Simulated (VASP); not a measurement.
Here is a VASP 6.6.1 calculation.

INCAR

```
PREC = Accurate
ENCUT = 600
EDIFF = 1E-6
ISMEAR = 0
SIGMA = 0.02
LREAL = False
LASPH = True
NELM = 120
ALGO = Normal
ISIF = 2
LWAVE = False
LCHARG = False
GGA = PE
NBANDS = 35
GGA_COMPAT = False
```

The input KPOINTS:

```
Automatic mesh
0
Gamma
  6 6 8
```

Contents of POSCAR:

```
SnO2
1.0
    4.7380000000      0.0000000000      0.0000000000
    0.0000000000      4.7380000000      0.0000000000
    0.0000000000      0.0000000000      3.1865000000
Sn O
2 4
Direct
    0.0000000000      0.0000000000      0.0000000000
    0.5000000000      0.5000000000      0.5000000000
    0.3053950418      0.3053950418      0.0000000000
    0.1946049582      0.8053950418      0.5000000000
    0.6946049582      0.6946049582      0.0000000000
    0.8053950418      0.1946049582      0.5000000000
```

Potentials or basis: VASP PAW PBE potentials, release 64 (Sn_d, O).

The run is started by

```console
$ cat potpaw_PBE.64/Sn_d/POTCAR potpaw_PBE.64/O/POTCAR > POTCAR
$ mpirun -np 1 vasp_std > vasp.out
```

(1) Estimate the pressure.

(2) Predict the largest force.

Answers

(1) 11.2 GPa.

(2) 0.014 eV/Å.

Caveat: the cell stands under pressure.

The PBE single point behind this (6 atoms in its input) took 2.8 min (wall time) on one MPI rank of Intel Xeon 8481C. The host was shared with other jobs, which can slow a run.
